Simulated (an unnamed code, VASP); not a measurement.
**CsSi2N3 in VASP and in the unnamed code**

INCAR

```
SYSTEM = CsSi2N3
  PREC = Accurate
  ENCUT = 600
  EDIFF = 1E-6
  ISMEAR = 0
  SIGMA = 0.1
  LREAL = .FALSE.
  LASPH = .TRUE.
  NELM = 60
  ALGO = Normal
  ISIF = 3
  LWAVE = .FALSE.
  LCHARG = .FALSE.
  GGA = PE
  IBRION = 2
  NSW = 90
  EDIFFG = -0.04
```

The input KPOINTS:

```
Automatic mesh
0
G
  6 6 6
  0 0 0
```

The input POSCAR:

```
CsSi2N3
1.0
    5.4452362366      0.0000000000      0.0000000000
   -2.7226181183      4.7157129105      0.0000000000
    0.0000000000      0.0000000000      2.7373199476
Cs Si N
1 2 3
Direct
    0.0000000000      0.0000000000      0.0000000000
    0.6666666667      0.3333333333      0.0000000000
    0.3333333333      0.6666666667      0.0000000000
    0.5000000000      0.0000000000      0.5000000000
    0.5000000000      0.5000000000      0.5000000000
    0.0000000000      0.5000000000      0.5000000000
```

Input for the unnamed code:

```yaml
crystal:
  lattice:
    - [5.4452362366, 0.0, 0.0]
    - [-2.7226181183, 4.7157129105, 0.0]
    - [0.0, 0.0, 2.7373199476]
  atoms:
    - { symbol: Cs, position: [0.0, 0.0, 0.0] }
    - { symbol: Si, position: [0.6666666667, 0.3333333333, 0.0] }
    - { symbol: Si, position: [0.3333333333, 0.6666666667, 0.0] }
    - { symbol: "N", position: [0.5, 0.0, 0.5] }
    - { symbol: "N", position: [0.5, 0.5, 0.5] }
    - { symbol: "N", position: [0.0, 0.5, 0.5] }
basis:
  ecutwfc: 420
kpoints:
  mp_grid: { grid: [6, 6, 6] }
hamiltonian:
  xc: pbe
scf:
  occupations: { method: gaussian, width: 0.1 }
  lower_state_search: "off"
output:
  forces: true
  stress: true
  eigenvalues: true
relax:
  adjacent_minimum: "off"
  f_tol: 0.04
  max_steps: 70
  cell: { stress_tol: 0.4 }
```

Change from the starting cell: species swapped into the NdAl3Ni2 type (P6/mmm, No. 191).

Alike in both runs: task relaxation of cell and atoms; functional PBE; k mesh 6 × 6 × 6; occupations gaussian, width 0.1 eV; no spin polarisation.

|  | VASP | unnamed code |
| --- | --- | --- |
| version | VASP 6.6.1 | unnamed code |
| potentials or method | VASP PAW PBE potentials, release 64 (Cs_sv, Si, N) | scalar-relativistic, plane waves, PAW |
| plane-wave cutoff (eV) | 600 | 420 |
| valence electrons in the cell | 32 | 32 |

The unnamed code gave:

| Quantity | Value |
| --- | --- |
| gap on the k mesh at the Fermi level, each at its own relaxed structure (eV) | none |
| relaxed volume (Å³/atom) | 11.71 |
| relaxed length of the cell vector where the two differ most in proportion (Å) | 2.742 |

Problem. Which values does VASP return?

Solution. gap on the k mesh at the Fermi level, each at its own relaxed structure (eV): none; relaxed volume (Å³/atom): 11.76; relaxed length of the cell vector where the two differ most in proportion (Å): 2.749.

A gap of «none» marks a metal or a gap that the smearing closes.

The k mesh is coarse, so the values compare programs but aren't converged. Neither program's run includes spin-orbit coupling.

Cost of the runs:

|  | VASP | unnamed code |
| --- | --- | --- |
| wall time | not given | 13 s |
| run on | 1 core | 1 thread |
| processor | Intel Xeon 8259CL | Arm Neoverse V1 |
| launch command | `mpirun -np 1 vasp_std > vasp.out` | `dft run input.yaml --threads 1 --pin off --max-ram 2560MiB --backend cpu --events-out ev --progress --plain --runs-dir out` |

Each time is that of a single run on a shared host, so it is rough. The unnamed code's time covers its whole relaxation, of 4 steps. The unnamed code was a development build.
